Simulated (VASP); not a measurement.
# SiSnF2 in VASP: notebook

SiSnF2 is run at these levels: PBE, r2SCAN; tasks: single point.

Everything below comes from runs of VASP 6.6.1. Logs are shortened: lines on timing, memory, paths and dates and some standing lists are left out, and cuts for length are marked.

## (1) The cell of the first run

The cell holds a slab with vacuum, 4 atoms: a = 4.416 Å, b = 4.416 Å, c = 32.005 Å, α = 90.00°, β = 90.00°, γ = 120.00°.

## (2) Single point, PBE

The input, INCAR:

```
PREC = Accurate ; ENCUT = 520
EDIFF = 1E-6 ; ISMEAR = 0
SIGMA = 0.01 ; LREAL = F
LASPH = T ; NELM = 120
ALGO = Normal ; ISIF = 2
LWAVE = F ; LCHARG = T
LDIPOL = T ; IDIPOL = 3
DIPOL = 0.5 0.5 0.310 ; GGA = PE
LELF = T ; LVHAR = T
LVACPOTAV = T ; NBANDS = 24
GGA_COMPAT = F ; NELMDL = -8
```

The input, KPOINTS:

```
Automatic mesh
0
Gamma
  6 6 1
```

The input, POSCAR:

```
SiSnF2
1.0
    4.4159576966      0.0000000000      0.0000000000
   -2.2079788483      3.8243315473      0.0000000000
    0.0000000000      0.0000000000     32.0050666640
Si Sn F
1 1 2
Direct
    0.3333333333      0.6666666667      0.3229863252
    0.6666666667      0.3333333333      0.3021936272
    0.3333333333      0.6666666667      0.3735791637
    0.6666666667      0.3333333333      0.2421256606
```

Potentials or basis: VASP PAW PBE potentials, release 64 (Si, Sn_d, F).

The run is started by

```
$ cat potpaw_PBE.64/Si/POTCAR potpaw_PBE.64/Sn_d/POTCAR potpaw_PBE.64/F/POTCAR > POTCAR
$ mpirun -np 1 vasp_std > vasp.out
```

OUTCAR:

```text
PREC = Accurate
   ENCUT = 520
   EDIFF = 1E-6
   ISMEAR = 0
   LREAL = F
   LASPH = T
   NELM = 120
   ISIF = 2
   GGA = PE
   NELMDL = -8

 ion  position               nearest neighbor table
   1  0.333  0.667  0.323-   3 1.62   2 2.63   2 2.63   2 2.63
   2  0.667  0.333  0.302-   4 1.92   1 2.63   1 2.63   1 2.63
   3  0.333  0.667  0.374-   1 1.62
   4  0.667  0.333  0.242-   2 1.92

  LATTYP: Found a hexagonal cell.
 ALAT       =     4.4159576966
 C/A-ratio  =     7.2475935828

  Lattice vectors:

 A1 = (   4.4159576966,   0.0000000000,   0.0000000000)
 A2 = (  -2.2079788483,   3.8243315473,   0.0000000000)
 A3 = (   0.0000000000,   0.0000000000,  32.0050666640)

Analysis of symmetry for initial positions (statically):
=====================================================================
 Subroutine PRICEL returns:
 Original cell was already a primitive cell.

 Routine SETGRP: Setting up the symmetry group for a
 hexagonal supercell.

 Subroutine GETGRP returns: Found  6 space group operations
 (whereof  6 operations were pure point group operations)
 out of a pool of 24 trial point group operations.

The static configuration has the point symmetry C_3v.

Analysis of symmetry for dynamics (positions and initial velocities):
=====================================================================
 Subroutine PRICEL returns:
 Original cell was already a primitive cell.

 Routine SETGRP: Setting up the symmetry group for a
 hexagonal supercell.

 Subroutine GETGRP returns: Found  6 space group operations
 (whereof  6 operations were pure point group operations)
 out of a pool of 24 trial point group operations.

The dynamic configuration has the point symmetry C_3v.

 Subroutine INISYM returns: Found  6 space group operations
 (whereof  6 operations are pure point group operations),
 and found     1 'primitive' translations

----------------------------------------------------------------------------------------

                                     Primitive cell

  volume of cell :     540.5043

  direct lattice vectors                    reciprocal lattice vectors
     4.415957697  0.000000000  0.000000000     0.226451445  0.130741803  0.000000000
    -2.207978848  3.824331547  0.000000000     0.000000000  0.261483605  0.000000000
     0.000000000  0.000000000 32.005066664     0.000000000  0.000000000  0.031245053

  length of vectors
     4.415957697  4.415957697 32.005066664     0.261483605  0.261483605  0.031245053

  position of ions in fractional coordinates (direct lattice)
     0.333333333  0.666666667  0.322986325
     0.666666667  0.333333333  0.302193627
     0.333333333  0.666666667  0.373579164
     0.666666667  0.333333333  0.242125661

  ion indices of the primitive-cell ions
   primitive index   ion index
                 1           1
                 2           2
                 3           3
                 4           4

----------------------------------------------------------------------------------------

 KPOINTS: Automatic mesh

Automatic generation of k-mesh.
 Grid dimensions read from file:
 generate k-points for:    6    6    1

 Generating k-lattice:

  Cartesian coordinates                     Fractional coordinates (reciprocal lattice)
     0.037741907  0.021790300  0.000000000     0.166666667  0.000000000  0.000000000
     0.000000000  0.043580601  0.000000000     0.000000000  0.166666667  0.000000000
     0.000000000  0.000000000  0.031245053     0.000000000  0.000000000  1.000000000

  Length of vectors
     0.043580601  0.043580601  0.031245053

  Shift w.r.t. Gamma in fractional coordinates (k-lattice)
     0.000000000  0.000000000  0.000000000

 Subroutine IBZKPT returns following result:
 ===========================================

 Found      7 irreducible k-points:

 Following reciprocal coordinates:
            Coordinates               Weight
  0.000000  0.000000  0.000000      1.000000
  0.166667  0.000000  0.000000      6.000000
  0.333333  0.000000  0.000000      6.000000
  0.500000  0.000000  0.000000      3.000000
  0.166667  0.166667  0.000000      6.000000
  0.333333  0.166667  0.000000     12.000000
  0.333333  0.333333  0.000000      2.000000
   k-points           NKPTS =      7   k-points in BZ     NKDIM =      7   number of bands    NBANDS=     24
   number of dos      NEDOS =    301   number of ions     NIONS =      4
   total plane-waves  NPLWV = 311040
   dimension x,y,z NGX =    36 NGY =   36 NGZ =  240
   dimension x,y,z NGXF=    72 NGYF=   72 NGZF=  480
   ions per type =               1   1   2
   NGX,Y,Z   is equivalent  to a cutoff of  13.55, 13.55, 12.47 a.u.
   NGXF,Y,Z  is equivalent  to a cutoff of  27.11, 27.11, 24.93 a.u.
 SYSTEM =  unknown system
   PREC   = accura    normal or accurate (medium, high low for compatibility)
   ISTART =      0    job   : 0-new  1-cont  2-samecut
   ICHARG =      2    charge: 1-file 2-atom 10-const
   ISPIN  =      1    spin polarized calculation?
   LNONCOLLINEAR =      F non collinear calculations
   LSORBIT =      F    spin-orbit coupling
   LASPH  =      T    aspherical Exc in radial PAW
   ENCUT  =  520.0 eV  38.22 Ry    6.18 a.u.   8.21  8.21 59.51*2*pi/ulx,y,z
   NELM   =    120;   NELMIN=  2; NELMDL= -8     # of ELM steps
   EDIFF  = 0.1E-05   stopping-criterion for ELM
   LREAL  =      F    real-space projection
   EDIFFG = 0.1E-04   stopping-criterion for IOM
   NSW    =      0    number of steps for IOM
   IBRION =     -1    ionic relax: 0-MD 1-quasi-New 2-CG
   NFREE  =      0    steps in history (QN), initial steepest desc. (CG)
   ISIF   =      2    stress and relaxation
   ISYM   =      2    0-nonsym 1-usesym 2-fastsym
   POTIM  = 0.5000    time-step for ionic-motion
   TEBEG  =    0.0;   TEEND  =   0.0 temperature during run
   PSTRESS=    0.0 pullay stress
   NELECT =      32.0000    total number of electrons
   NUPDOWN=      -1.0000    fix difference up-down
   EMIN   =  10.00;   EMAX   =-10.00  energy-range for DOS
   EFERMI =   0.00;   METHOD = LEGACY
   ISMEAR =     0;   SIGMA  =   0.01  broadening in eV -4-tet -1-fermi 0-gaus
   EFERMI_NEDOS =   21; number of points for ismear=-14 and -15
   IALGO  =     38    algorithm
   IMIX   =      4    mixing-type and parameters
     AMIX     =   0.40;   BMIX     =  1.00
     AMIX_MAG =   1.60;   BMIX_MAG =  1.00
  volume/ion in A,a.u.               =     135.13       911.88
  Fermi-wavevector in a.u.,A,eV,Ry     =   0.638055  1.205750  5.539133  0.407115
  Thomas-Fermi vector in A             =   1.703268
   LORBIT       =      0    0 simple, 1 ext, 2 COOP (PROOUT), +10 PAW based schemes
   GGA     = PE    functional components
   LHFCALC =     F    Hartree Fock is set to
   AEXX    =    0.0000 exact exchange contribution
   IVDW    =     0    specifies the selected vdW correction
   LEPSILON=     F    determine dielectric tensor
   LRPA    =     F    only Hartree local field effects (RPA)
 non-spin polarized calculation
 Gauss-broadening in eV      SIGMA  =   0.01
  energy-cutoff  :      520.00
  volume of cell :      540.50
 maximum number of plane-waves:     14597
 NGX is ok and might be reduce to    36
   NGX = 17   NGY = 17   NGZ =119

 dipolmoment           0.000000      0.000000      0.000003 electrons x Angstroem

 number of electron      32.0000009 magnetization

 dipolmoment           0.000000      0.000000     -0.159199 electrons x Angstroem

 Free energy of the ion-electron system (eV)
  ---------------------------------------------------
  ext. energy  EPLUGINS =         0.00000000
  ---------------------------------------------------
  free energy    TOTEN  =       -18.56781933 eV

  energy without entropy =      -18.56781933  energy(sigma->0) =      -18.56781933

 E-fermi :  -4.9775     XC(G=0):  -1.6421

 val. band max:       -5.1038849947   @ k =   0.0000   0.0000   0.0000
 cond. band min:      -4.6945400943   @ k =   0.0000   0.0000   0.0000
 fundamental gap:      0.4093449004
 Fermi energy:        -4.9775473361

 k-point     1 :       0.0000    0.0000    0.0000
  band No.  band energies     occupation
      1     -29.9738      2.00000
      2     -28.1453      2.00000
      3     -26.1324      2.00000
      4     -26.1324      2.00000
      5     -26.1032      2.00000
      6     -26.1032      2.00000
[... 16 lines left out ...]
     23       1.2686      0.00000
     24       1.7090      0.00000

 k-point     2 :       0.1667    0.0000    0.0000
  band No.  band energies     occupation
      1     -29.9726      2.00000
      2     -28.1445      2.00000
      3     -26.1332      2.00000
      4     -26.1299      2.00000
      5     -26.1040      2.00000
      6     -26.1026      2.00000
[... 16 lines left out ...]
     23       1.6152      0.00000
     24       2.0059      0.00000

 k-point     3 :       0.3333    0.0000    0.0000
  band No.  band energies     occupation
      1     -29.9704      2.00000
      2     -28.1431      2.00000
      3     -26.1348      2.00000
      4     -26.1254      2.00000
      5     -26.1055      2.00000
      6     -26.1007      2.00000
[... 16 lines left out ...]
     23       1.9613      0.00000
     24       2.5118      0.00000

 k-point     4 :       0.5000    0.0000    0.0000
  band No.  band energies     occupation
      1     -29.9693      2.00000
      2     -28.1423      2.00000
      3     -26.1356      2.00000
      4     -26.1236      2.00000
      5     -26.1062      2.00000
      6     -26.0994      2.00000
[... 16 lines left out ...]
     23       3.0446      0.00000
     24       3.3311      0.00000

 k-point     5 :       0.1667    0.1667    0.0000
  band No.  band energies     occupation
      1     -29.9709      2.00000
      2     -28.1434      2.00000
      3     -26.1338      2.00000
      4     -26.1270      2.00000
      5     -26.1047      2.00000
      6     -26.1017      2.00000
[... 16 lines left out ...]
     23       1.6736      0.00000
     24       2.2201      0.00000

 k-point     6 :       0.3333    0.1667    0.0000
  band No.  band energies     occupation
      1     -29.9693      2.00000
      2     -28.1423      2.00000
      3     -26.1341      2.00000
      4     -26.1247      2.00000
      5     -26.1052      2.00000
      6     -26.1007      2.00000
[... 16 lines left out ...]
     23       2.7895      0.00000
     24       3.2557      0.00000

 k-point     7 :       0.3333    0.3333    0.0000
  band No.  band energies     occupation
      1     -29.9687      2.00000
      2     -28.1419      2.00000
      3     -26.1326      2.00000
      4     -26.1254      2.00000
      5     -26.1032      2.00000
      6     -26.1027      2.00000
[... 16 lines left out ...]
     23       3.2770      0.00000
     24       3.5071      0.00000

------------------------ aborting loop because EDIFF is reached ----------------------------------------

 vacuum level on the upper side and lower side of the slab       (xc-potential included)        -0.614         0.445

  FORCE on cell =-STRESS in cart. coord.  units (eV):
  Direction    XX          YY          ZZ          XY          YZ          ZX
  --------------------------------------------------------------------------------------
  -------------------------------------------------------------------------------------
  Total        0.5894112      0.5894112      2.6471001      0.0000000      0.0000000      0.0000000
  in kB        1.7471483      1.7471483      7.8466047      0.0000000      0.0000000      0.0000000
  external PRESSURE =       3.7803004 kB  Pullay stress =       0.0000000 kB

 VOLUME and BASIS-vectors are now :
 -----------------------------------------------------------------------------
  energy-cutoff  :      520.00
  volume of cell :      540.50
      direct lattice vectors                 reciprocal lattice vectors
     4.415957697  0.000000000  0.000000000     0.226451445  0.130741803  0.000000000
    -2.207978848  3.824331547  0.000000000     0.000000000  0.261483605  0.000000000
     0.000000000  0.000000000 32.005066664     0.000000000  0.000000000  0.031245053

 POSITION                                       TOTAL-FORCE (eV/Angst)
 -----------------------------------------------------------------------------------
     -0.00000      2.54955     10.33720         0.000000     -0.000000     -0.637207
      2.20798      1.27478      9.67173         0.000000     -0.000000      0.568917
     -0.00000      2.54955     11.95643        -0.000000      0.000000      0.784534
      2.20798      1.27478      7.74925        -0.000000     -0.000000     -0.716245
 -----------------------------------------------------------------------------------
    total drift:                               -0.000000      0.000000      0.000524

  FREE ENERGIE OF THE ION-ELECTRON SYSTEM (eV)
  ---------------------------------------------------
  free  energy   TOTEN  =       -18.5678193273 eV

  energy  without entropy=      -18.5678193273  energy(sigma->0) =      -18.56781933

 vacuum level on the upper side and lower side of the slab         0.630         2.335
```

Wall time 4.2 min (1 thread of AMD EPYC 7R13, shared host); peak memory 0.67 GiB.

What came out:

| Item | Value |
| --- | --- |
| Free energy | -18.5678 eV |
| Largest force | 0.785 eV/Å |
| Band gap on the k mesh | 0.41 eV |
| Ionisation potential of the upper face | 5.73 eV |

Forces on the atoms (eV/Å):
```
Si   0.000  0.000 -0.637
Sn   0.000  0.000  0.569
F    0.000  0.000  0.785
F    0.000  0.000 -0.716
```

Levels at points of the mesh, in eV from the valence-band top:
```
           k point  band 14  band 15  band 16  band 17  band 18  band 19
(0.00, 0.00, 0.00)    -3.30     0.00     0.00     0.41     1.95     3.55
(0.50, 0.00, 0.00)    -3.40    -3.08    -1.04     1.55     3.37     4.43
```

Caveat: spin-orbit coupling is left out, which moves the levels of the heavy elements.

## (3) Single point, r2SCAN

POSCAR is that of step 2.

The input, INCAR.step1:

```
SYSTEM = SiSnF2
PREC = Accurate ; ENCUT = 580
ISMEAR = 0 ; SIGMA = 0.01
LREAL = .False. ; LASPH = .True.
NELM = 120 ; LDIPOL = .True.
IDIPOL = 3 ; DIPOL = 0.5 0.5 0.310
NBANDS = 24 ; GGA = PE
ALGO = Normal ; EDIFF = 1E-5
LWAVE = .True. ; LCHARG = .False.
GGA_COMPAT = .False. ; NELMDL = -8
```

The input, INCAR.step2:

```
SYSTEM = SiSnF2
PREC = Accurate ; ENCUT = 580
EDIFF = 1E-6 ; ISMEAR = 0
SIGMA = 0.01 ; LREAL = .False.
LASPH = .True. ; NELM = 120
ALGO = Normal ; ISIF = 2
LWAVE = .False. ; LCHARG = .False.
LDIPOL = .True. ; IDIPOL = 3
DIPOL = 0.5 0.5 0.310 ; METAGGA = R2SCAN
LMIXTAU = .True. ; NBANDS = 24
ISTART = 1 ; GGA_COMPAT = .False.
```

The input, KPOINTS:

```
Automatic mesh
0
Gamma
  6 6 1
  0 0 0
```

Potentials or basis: VASP PAW PBE potentials, release 64 (Si, Sn_d, F).

The run is started by

```
$ cat potpaw_PBE.64/Si/POTCAR potpaw_PBE.64/Sn_d/POTCAR potpaw_PBE.64/F/POTCAR > POTCAR
$ cp INCAR.step1 INCAR
$ mpirun -np 1 vasp_std > vasp.out
$ cp INCAR.step2 INCAR
$ mpirun -np 1 vasp_std > vasp.out
```

Run time: 13 min. Hardware: 1 thread of AMD EPYC 7R13, shared host; peak memory 0.79 GiB.

Results (log left out):

```yaml
Free_energy: -45.5995 eV
Largest_force: 0.246 eV/Å
Band_gap_on_the_k_mesh: 0.61 eV
```

Forces in eV/Å, atoms in the order of the input:
```
Si   0.000  0.000 -0.225
Sn   0.000  0.000  0.246
F    0.000  0.000  0.223
F    0.000  0.000 -0.243
```

Levels at points of the mesh, in eV from the valence-band top:
```tsv
k point	band 12	band 13	band 14	band 15	band 16	band 17	band 18	band 19	band 20	band 21
(0.00, 0.00, 0.00)	-4.47	-3.54	-3.54	0.00	0.00	0.61	2.42	3.80	3.80	5.84
(0.50, 0.00, 0.00)	-5.33	-3.81	-3.64	-3.30	-1.12	1.76	3.79	4.83	7.87	8.16
```

Caveat: the PAW data sets were made with another functional, which shifts forces and pressure a little; spin-orbit coupling is left out, which moves the levels of the heavy elements.
